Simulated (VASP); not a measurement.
HBr, 4 atoms in the cell. The structure is orthorhombic, space group Cmc2_1 (No. 36). The conventional cell has a = 5.967 Å, b = 4.984 Å, c = 5.036 Å, α = 90.00°, β = 90.00°, γ = 90.00°. Within 2.1 Å of H (site symmetry m) lie 2 Br at 1.52 to 2.01 Å. Br (site symmetry m) has 2 H at 1.52 to 2.01 Å within 2.1 Å. 

- Program: VASP 6.6.1
- Task: single point
- Functional: LDA
- Potentials or basis: VASP PAW LDA potentials, release 64 (H, Br)
- Cutoff: 500 eV
- k mesh: 6 × 6 × 6
- Occupations: gaussian, width 0.02 eV
- Spin: no spin polarisation
- Dipole correction: no
- Further INCAR settings: ALGO = Normal; EDIFF = 1e-06; NBANDS = 16

Potentials or basis: VASP PAW LDA potentials, release 64 (H, Br).

Launch:

```sh
$ cat potpaw_LDA.64/H/POTCAR potpaw_LDA.64/Br/POTCAR > POTCAR
$ mpirun -np 1 vasp_std > vasp.out
```

Hardware: 1 thread of Intel(R) Xeon(R) Processor (Emerald Rapids) (shared host).

**Question.** Estimate the wall time of this run.

**Answer.** Wall time 34 s on 1 thread of Intel(R) Xeon(R) Processor (Emerald Rapids) (shared host), peak memory 0.18 GiB. Counts: scf iterations 12, k points 52.
